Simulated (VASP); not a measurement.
Pd:

```
CELL_PARAMETERS angstrom
0.00000 1.94650 1.94650
1.94650 0.00000 1.94650
1.94650 1.94650 0.00000
ATOMIC_POSITIONS crystal
Pd 0.00000 0.00000 0.00000
```

Base run:

```yaml
Program: VASP 6.6.1
Functional: PBE
Potentials_or_basis: VASP PAW PBE potentials, release 64 (Pd)
Cutoff: 500 eV
k_mesh: 8 × 8 × 8
Occupations: gaussian, width 0.1 eV
Spin: no spin polarisation
```

Its results: band gap on the k mesh zero (bands 5 and 6 overlap by 1.60 eV); pressure 7.7 GPa.

Problem. The run is repeated on the same cell with these changes: k mesh from 8 × 8 × 8 to 14 × 14 × 14. What comes out?

Solution. Band gap on the k mesh zero (bands 5 and 6 overlap by 1.59 eV); pressure 7.1 GPa.

Caveats: the cell stands under pressure.

Of two timed runs behind this (PBE single point), the shorter took 2.8 s of wall time and the longer 6 s, on one MPI rank of Intel Xeon 8481C. Launch command: `mpirun -np 1 vasp_std > vasp.out`. The hosts were shared with other jobs.
